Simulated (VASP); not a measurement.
# HfC5 (P6/mmm) in VASP: further runs, part 2 of 2

VASP 6.6.1. The steps go on from the part before.

## 3. Relaxation of cell and atoms, PBE

This run uses another cell than the first one, of 14.66 Å³/atom.

The input, INCAR:

```
SYSTEM = HfC5
ALGO = Normal
EDIFF = 1E-7
EDIFFG = -0.08
ENCUT = 600
GGA = PE
GGA_COMPAT = .FALSE.
IBRION = 2
ISIF = 3
ISMEAR = 0
LASPH = .TRUE.
LCHARG = .FALSE.
LREAL = .FALSE.
LWAVE = .FALSE.
NELM = 120
NELMIN = 4
NSW = 36
PREC = Accurate
SIGMA = 0.2
```

The input, KPOINTS:

```
k-points
0
G
  4 4 4
  0 0 0
```

The input, POSCAR:

```
HfC5
1.0
    5.0987176100      0.0000000000      0.0000000000
   -2.5493588000      4.4156189700      0.0000000000
    0.0000000000      0.0000000000      3.9079610700
Hf C
1 5
Direct
    0.0000000000      0.0000000000      0.0000000000
    0.3333333300      0.6666666700      0.2075211100
    0.3333333300      0.6666666700      0.7924788900
    0.6666666700      0.3333333300      0.7924788900
    0.6666666700      0.3333333300      0.2075211100
    0.0000000000      0.0000000000      0.5000000000
```

Potentials or basis: VASP PAW PBE potentials, release 64 (Hf_pv, C).

Started as:

```sh
$ cat potpaw_PBE.64/Hf_pv/POTCAR potpaw_PBE.64/C/POTCAR > POTCAR
$ mpirun -np 1 vasp_std > vasp.out
```

OUTCAR:

```text
SYSTEM = HfC5
   EDIFF = 1E-7
   EDIFFG = -0.08
   ENCUT = 600
   GGA = PE
   IBRION = 2
   ISIF = 3
   ISMEAR = 0
   LASPH = .TRUE.
   LREAL = .FALSE.
   NELM = 120
   NELMIN = 4
   NSW = 36
   PREC = Accurate

 ion  position               nearest neighbor table
   1  0.000  0.000  0.000-   6 1.95   6 1.95
   2  0.333  0.667  0.208-   3 1.62
   3  0.333  0.667  0.792-   2 1.62
   4  0.667  0.333  0.792-   5 1.62
   5  0.667  0.333  0.208-   4 1.62
   6  0.000  0.000  0.500-   1 1.95   1 1.95

  LATTYP: Found a hexagonal cell.
 ALAT       =     5.0987176100
 C/A-ratio  =     0.7664596020

  Lattice vectors:

 A1 = (   5.0987176100,   0.0000000000,   0.0000000000)
 A2 = (  -2.5493588000,   4.4156189700,   0.0000000000)
 A3 = (   0.0000000000,   0.0000000000,   3.9079610700)

Analysis of symmetry for initial positions (statically):
=====================================================================
 Subroutine PRICEL returns:
 Original cell was already a primitive cell.

 Routine SETGRP: Setting up the symmetry group for a
 hexagonal supercell.

 Subroutine GETGRP returns: Found 24 space group operations
 (whereof 24 operations were pure point group operations)
 out of a pool of 24 trial point group operations.

The static configuration has the point symmetry D_6h.

Analysis of symmetry for dynamics (positions and initial velocities):
=====================================================================
 Subroutine PRICEL returns:
 Original cell was already a primitive cell.

 Routine SETGRP: Setting up the symmetry group for a
 hexagonal supercell.

 Subroutine GETGRP returns: Found 24 space group operations
 (whereof 24 operations were pure point group operations)
 out of a pool of 24 trial point group operations.

The dynamic configuration has the point symmetry D_6h.

 Subroutine INISYM returns: Found 24 space group operations
 (whereof 24 operations are pure point group operations),
 and found     1 'primitive' translations

----------------------------------------------------------------------------------------

                                     Primitive cell

  volume of cell :      87.9838

  direct lattice vectors                    reciprocal lattice vectors
     5.098717610  0.000000000  0.000000000     0.196127748  0.113234408  0.000000000
    -2.549358800  4.415618970  0.000000000     0.000000000  0.226468816  0.000000000
     0.000000000  0.000000000  3.907961070     0.000000000  0.000000000  0.255887912

  length of vectors
     5.098717610  5.098717601  3.907961070     0.226468816  0.226468816  0.255887912

  position of ions in fractional coordinates (direct lattice)
     0.000000000  0.000000000  0.000000000
     0.333333330  0.666666670  0.207521110
     0.333333330  0.666666670  0.792478890
     0.666666670  0.333333330  0.792478890
     0.666666670  0.333333330  0.207521110
     0.000000000  0.000000000  0.500000000

  ion indices of the primitive-cell ions
   primitive index   ion index
                 1           1
                 2           2
                 3           3
                 4           4
                 5           5
                 6           6

----------------------------------------------------------------------------------------

 KPOINTS: k-points

Automatic generation of k-mesh.
 Grid dimensions read from file:
 generate k-points for:    4    4    4

 Generating k-lattice:

  Cartesian coordinates                     Fractional coordinates (reciprocal lattice)
     0.049031937  0.028308602  0.000000000     0.250000000  0.000000000  0.000000000
     0.000000000  0.056617204  0.000000000     0.000000000  0.250000000  0.000000000
     0.000000000  0.000000000  0.063971978     0.000000000  0.000000000  0.250000000

  Length of vectors
     0.056617204  0.056617204  0.063971978

  Shift w.r.t. Gamma in fractional coordinates (k-lattice)
     0.000000000  0.000000000  0.000000000

 Subroutine IBZKPT returns following result:
 ===========================================

 Found     12 irreducible k-points:

 Following reciprocal coordinates:
            Coordinates               Weight
  0.000000  0.000000  0.000000      1.000000
  0.250000  0.000000  0.000000      6.000000
  0.500000  0.000000  0.000000      3.000000
  0.250000  0.250000  0.000000      6.000000
  0.000000  0.000000  0.250000      2.000000
  0.250000  0.000000  0.250000     12.000000
  0.500000  0.000000  0.250000      6.000000
  0.250000  0.250000  0.250000     12.000000
  0.000000  0.000000  0.500000      1.000000
  0.250000  0.000000  0.500000      6.000000
  0.500000  0.000000  0.500000      3.000000
  0.250000  0.250000  0.500000      6.000000
   k-points           NKPTS =     12   k-points in BZ     NKDIM =     12   number of bands    NBANDS=     19
   number of dos      NEDOS =    301   number of ions     NIONS =      6
   total plane-waves  NPLWV =  56448
   dimension x,y,z NGX =    42 NGY =   42 NGZ =   32
   dimension x,y,z NGXF=    84 NGYF=   84 NGZF=   64
   ions per type =               1   5
   NGX,Y,Z   is equivalent  to a cutoff of  13.69, 13.69, 13.61 a.u.
   NGXF,Y,Z  is equivalent  to a cutoff of  27.39, 27.39, 27.23 a.u.
 SYSTEM =  HfC5
   PREC   = accura    normal or accurate (medium, high low for compatibility)
   ISTART =      0    job   : 0-new  1-cont  2-samecut
   ICHARG =      2    charge: 1-file 2-atom 10-const
   ISPIN  =      1    spin polarized calculation?
   LNONCOLLINEAR =      F non collinear calculations
   LSORBIT =      F    spin-orbit coupling
   LASPH  =      T    aspherical Exc in radial PAW
   ENCUT  =  600.0 eV  44.10 Ry    6.64 a.u.  10.18 10.18  7.81*2*pi/ulx,y,z
   NELM   =    120;   NELMIN=  4; NELMDL= -5     # of ELM steps
   EDIFF  = 0.1E-06   stopping-criterion for ELM
   LREAL  =      F    real-space projection
   EDIFFG = -.8E-01   stopping-criterion for IOM
   NSW    =     36    number of steps for IOM
   IBRION =      2    ionic relax: 0-MD 1-quasi-New 2-CG
   NFREE  =      1    steps in history (QN), initial steepest desc. (CG)
   ISIF   =      3    stress and relaxation
   ISYM   =      2    0-nonsym 1-usesym 2-fastsym
   POTIM  = 0.5000    time-step for ionic-motion
   TEBEG  =    0.0;   TEEND  =   0.0 temperature during run
   PSTRESS=    0.0 pullay stress
   NELECT =      30.0000    total number of electrons
   NUPDOWN=      -1.0000    fix difference up-down
   EMIN   =  10.00;   EMAX   =-10.00  energy-range for DOS
   EFERMI =   0.00;   METHOD = LEGACY
   ISMEAR =     0;   SIGMA  =   0.20  broadening in eV -4-tet -1-fermi 0-gaus
   EFERMI_NEDOS =   21; number of points for ismear=-14 and -15
   IALGO  =     38    algorithm
   IMIX   =      4    mixing-type and parameters
     AMIX     =   0.40;   BMIX     =  1.00
     AMIX_MAG =   1.60;   BMIX_MAG =  1.00
  volume/ion in A,a.u.               =      14.66        98.96
  Fermi-wavevector in a.u.,A,eV,Ry     =   1.143706  2.161291 17.797277  1.308063
  Thomas-Fermi vector in A             =   2.280400
   LORBIT       =      0    0 simple, 1 ext, 2 COOP (PROOUT), +10 PAW based schemes
   GGA     = PE    functional components
   LHFCALC =     F    Hartree Fock is set to
   AEXX    =    0.0000 exact exchange contribution
   IVDW    =     0    specifies the selected vdW correction
   LEPSILON=     F    determine dielectric tensor
   LRPA    =     F    only Hartree local field effects (RPA)
 conjugate gradient relaxation of ions
 non-spin polarized calculation
 Gauss-broadening in eV      SIGMA  =   0.20
  energy-cutoff  :      600.00
  volume of cell :       87.98
 maximum number of plane-waves:      2952
 NGX is ok and might be reduce to    42

--------------------------------------- Ionic step        1  -------------------------------------------

 number of electron      30.0000003 magnetization

 Free energy of the ion-electron system (eV)
  ---------------------------------------------------
  ext. energy  EPLUGINS =         0.00000000
  ---------------------------------------------------
  free energy    TOTEN  =       -37.65065184 eV

  energy without entropy =      -37.55588728  energy(sigma->0) =      -37.60326956

 E-fermi :   1.6263     XC(G=0):  -9.9189

 val. band max:        1.4361465484   @ k =   0.2500   0.0000   0.5000
 cond. band min:       1.6407299111   @ k =   0.5000   0.0000   0.2500
 fundamental gap:      0.2045833627
 Fermi energy:         1.6262854690
[... 637 lines left out ...]
      6      -4.8560      2.00000
[... 11 lines left out ...]
     18       4.6681      0.00000
     19       6.3335      0.00000

[... ionic steps 4 to 22 ...]

--------------------------------------- Ionic step       23  -------------------------------------------

 number of electron      30.0000000 magnetization

------------------------ aborting loop because EDIFF is reached ----------------------------------------
[... 75 lines left out ...]
--------------------------------------- Ionic step       25  -------------------------------------------

 number of electron      30.0000000 magnetization

 Free energy of the ion-electron system (eV)
  ---------------------------------------------------
  ext. energy  EPLUGINS =         0.00000000
  ---------------------------------------------------
  free energy    TOTEN  =       -42.77141008 eV

  energy without entropy =      -42.71272190  energy(sigma->0) =      -42.74206599

 E-fermi :   2.7214     XC(G=0): -10.6994

 val. band max:        2.6271894518   @ k =   0.2500   0.2500   0.2500
 cond. band min:       2.7499126206   @ k =   0.2500   0.2500   0.5000
 fundamental gap:      0.1227231688
 Fermi energy:         2.7214149639
[... 295 lines left out ...]
  FREE ENERGIE OF THE ION-ELECTRON SYSTEM (eV)
  ---------------------------------------------------
  free  energy   TOTEN  =       -42.7714100767 eV

  energy  without entropy=      -42.7127218986  energy(sigma->0) =      -42.74206599

 reached required accuracy - stopping structural energy minimisation
```

Wall time 10 min (1 thread of Intel Xeon 8481C, shared host); peak memory 0.26 GiB.

What came out:

* Free energy: -42.7714 eV
* Relaxed volume: 11.95 Å³/atom
* Relaxed cell: a = 4.336 Å, b = 4.336 Å, c = 4.405 Å, α = 90.00°, β = 90.00°, γ = 120.00°
* Space group after relaxing (to 0.1 Å): P6/mmm (No. 191)
* Pressure after relaxing: 0.0 GPa
* Largest force after relaxing: 0.076 eV/Å
* Band gap on the k mesh: zero (bands 15 and 16 overlap by 1.52 eV)

Forces on the atoms (eV/Å):
```
Hf   0.000  0.000  0.000
C    0.000  0.000  0.076
C    0.000  0.000 -0.076
C    0.000  0.000 -0.076
C    0.000  0.000  0.076
C    0.000  0.000  0.000
```

Final structure:
```xyz
6
Lattice="4.3358 0.0000 0.0000 -2.1679 3.7549 0.0000 0.0000 0.0000 4.4046" Properties=species:S:1:pos:R:3 pbc="T T T"
Hf    0.0000    0.0000    0.0000
C     0.0000    2.5033    0.6447
C     0.0000    2.5033    3.7599
C     2.1679    1.2516    3.7599
C     2.1679    1.2516    0.6447
C     0.0000    0.0000    2.2023
```

Caveat: the k points lie up to 0.42 Å⁻¹ apart in the final cell, too coarse for converged energies and pressures of a metal; the volume moved by over 15 % at a fixed basis, so the end points are rough; spin-orbit coupling is left out, which moves the levels of the heavy elements; the relaxation stopped at a loose force limit of 0.08 eV/Å, so its end isn't a converged minimum.

## 4. Relaxation of cell and atoms, PBE

This run uses another cell than the first one, of 13.61 Å³/atom.

The input, INCAR:

```
SYSTEM = HfC5
  ALGO = Normal
  EDIFF = 1E-7
  EDIFFG = -0.08
  ENCUT = 600
  GGA = PE
  GGA_COMPAT = .False.
  IBRION = 2
  ISIF = 3
  ISMEAR = 0
  LASPH = .True.
  LCHARG = .False.
  LREAL = .False.
  LWAVE = .False.
  NELM = 120
  NELMIN = 4
  NSW = 36
  PREC = Accurate
  SIGMA = 0.2
```

The input, KPOINTS:

```
k-points
0
Gamma
  4 4 4
  0 0 0
```

The input, POSCAR:

```
HfC5
1.0
    4.9034262200      0.0000000000      0.0000000000
   -2.4517131100      4.2464916700      0.0000000000
    0.0000000000      0.0000000000      3.9214136700
Hf C
1 5
Direct
    0.0000000000      0.0000000000      0.0000000000
    0.3333333300      0.6666666700      0.0000000000
    0.6666666700      0.3333333300      0.0000000000
    0.5000000000      0.0000000000      0.5000000000
    0.5000000000      0.5000000000      0.5000000000
    0.0000000000      0.5000000000      0.5000000000
```

Started as:

```sh
$ cat potpaw_PBE.64/Hf_pv/POTCAR potpaw_PBE.64/C/POTCAR > POTCAR
$ mpirun -np 1 vasp_std > vasp.out
```

It took 5 min on 1 thread of Intel Xeon 8481C, shared host; peak memory 0.24 GiB.

It converged, with:

```
Free energy                           : -41.0888 eV
Relaxed volume                        : 7.84 Å³/atom
Relaxed cell                          : a = 4.611 Å, b = 4.611 Å, c = 2.555 Å, α = 90.00°, β = 90.00°, γ = 120.00°
Space group after relaxing (to 0.1 Å) : P6/mmm (No. 191)
Energy gained by relaxing             : 1135.5 meV/atom
Ionic steps                           : 15
Pressure after relaxing               : 0.0 GPa
Band gap on the k mesh                : zero (bands 15 and 16 overlap by 2.44 eV)
```

Step by step:
```csv
step,energy change (eV),largest force (eV/Å),pressure (GPa),volume (Å³)
1,0.0000,0.0000,-33.22,81.65
2,-4.4403,0.0000,-4.38,52.64
3,-4.4636,0.0000,-0.06,51.19
4,-4.4621,0.0000,1.68,50.67
5,-4.6761,0.0000,0.54,50.42
6,-5.4517,0.0000,0.99,49.36
7,-6.5495,0.0000,8.16,45.89
8,-5.9548,0.0000,-1.15,48.44
9,-6.7718,0.0000,-0.55,47.12
10,-6.8100,0.0000,1.73,46.73
11,-6.8106,0.0000,0.98,46.85
12,-6.8046,0.0000,-3.55,47.78
13,-6.8119,0.0000,-0.39,47.12
14,-6.8076,0.0000,0.95,46.90
15,-6.8128,0.0000,-0.01,47.06
```

Final structure:
```
Hf C
1.0
     4.61112    0.00000    0.00000
    -2.30556    3.99335    0.00000
     0.00000    0.00000    2.55547
Hf C
1 5
Direct
  0.00000 0.00000 0.00000
  0.33333 0.66667 0.00000
  0.66667 0.33333 0.00000
  0.50000 0.00000 0.50000
  0.50000 0.50000 0.50000
  0.00000 0.50000 0.50000
```

Levels at points of the mesh, in eV from the Fermi level:
| k point | band 11 | band 12 | band 13 | band 14 | band 15 | band 16 | band 17 | band 18 | band 19 |
| --- | --- | --- | --- | --- | --- | --- | --- | --- | --- |
| (0.00, 0.00, 0.00) | -4.01 | 1.02 | 1.02 | 1.32 | 1.78 | 2.25 | 2.25 | 3.36 | 3.36 |
| (0.50, 0.00, 0.00) | -3.27 | -2.33 | -1.90 | -1.80 | 0.50 | 1.85 | 2.26 | 3.39 | 4.27 |
| (0.00, 0.00, 0.50) | -7.50 | -6.11 | -6.11 | -0.62 | -0.62 | 2.92 | 2.92 | 3.44 | 4.39 |
| (0.50, 0.00, 0.50) | -4.69 | -2.54 | -2.36 | -1.40 | -1.17 | -0.66 | -0.58 | 0.99 | 2.38 |

Caveat: the k points lie up to 0.61 Å⁻¹ apart in the final cell, too coarse for converged energies and pressures of a metal; the volume moved by over 15 % at a fixed basis, so the end points are rough; spin-orbit coupling is left out, which moves the levels of the heavy elements.

## 5. The runs side by side

| cell | k mesh | gap on the mesh (eV) | pressure (GPa) | relaxed volume (Å³/atom) | largest force (eV/Å) |
| --- | --- | --- | --- | --- | --- |
| relaxed from a = 3.747, b = 3.747, c = 7.873 Å, angles 90.0, 90.0, 120.0°, 6 atoms, atomic positions A | 5 × 5 × 2 | none | 0.2 | 13.44 | 0.03 |
| relaxed from a = 5.099, b = 5.099, c = 3.908 Å, angles 90.0, 90.0, 120.0°, 6 atoms, atomic positions B | 4 × 4 × 4 | none | 0.0 | 11.95 | 0.08 |
| relaxed from a = 4.903, b = 4.903, c = 3.921 Å, angles 90.0, 90.0, 120.0°, 6 atoms, atomic positions C | 4 × 4 × 4 | none | 0.0 | 7.84 | - |

Alike in all rows: task relaxation of cell and atoms; level PBE; potentials or basis VASP PAW PBE potentials, release 64 (Hf_pv, C); no spin polarisation; cutoff (eV) 600; smearing gaussian 0.2 eV.

Caveats: all runs use coarse meshes; the volume moved by over 15 % at a fixed basis, so the end points are rough; spin-orbit coupling is left out, which moves the levels of the heavy elements; the relaxation stopped at a loose force limit of 0.08 eV/Å, so its end isn't a converged minimum (at least some runs).

Total energies depend on the potentials used, so only differences within one code and one set of settings carry meaning.

The gap in the log of VASP goes by the Fermi energy; the results here count the filled bands.